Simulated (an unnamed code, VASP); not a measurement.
# One calculation of SnO2, two programs

```
CELL_PARAMETERS angstrom
4.75857 0.00000 0.00000
0.00000 4.75857 0.00000
0.00000 0.00000 3.20006
ATOMIC_POSITIONS crystal
Sn 0.00000 0.00000 0.00000
Sn 0.50000 0.50000 0.50000
O 0.30590 0.30590 0.00000
O 0.69410 0.69410 0.00000
O 0.19410 0.80590 0.50000
O 0.80590 0.19410 0.50000
```

Alike in both runs: task single point; functional r2SCAN; k mesh 6 × 6 × 8; occupations gaussian, width 0.02 eV; no spin polarisation.

|  | VASP | unnamed code |
| --- | --- | --- |
| version | VASP 6.6.1 | unnamed code |
| potentials or method | VASP PAW PBE potentials, release 64 (Sn_d, O) | scalar-relativistic, plane waves, PAW |
| plane-wave cutoff (eV) | 660 | 500 |
| valence electrons in the cell | 52 | 52 |

VASP gave:

- gap on the k mesh at the Fermi level (eV): 1.81
- least direct gap on the mesh (eV): 1.81
- pressure (GPa): 1.0
- traceless stress, the component that is largest in VASP (GPa): 0.37
- rms of the force components (eV/Å): 0.014

**Question.** Which values does the unnamed code return?

**Answer.** gap on the k mesh at the Fermi level (eV): 1.79; least direct gap on the mesh (eV): 1.79; pressure (GPa): 0.0; traceless stress, the component that is largest in VASP (GPa): 0.01; rms of the force components (eV/Å): 0.000.

VASP's potentials were made for PBE, not for r2SCAN. Atom by atom the forces differ by 0.014 eV/Å (rms over components).

How long it took:

- unnamed code: 10 s of wall time on 2 threads of an AMD EPYC 7R13 (Zen 3), started by `dft run input.yaml --threads 2 --pin off --max-ram 20480MiB --backend cpu --events-out ev --progress --plain --runs-dir out`.

Each run was timed once on a shared host, so it is rough. A time includes anything else that the run computed. The unnamed code was a development build. These times show the scale of the cost.
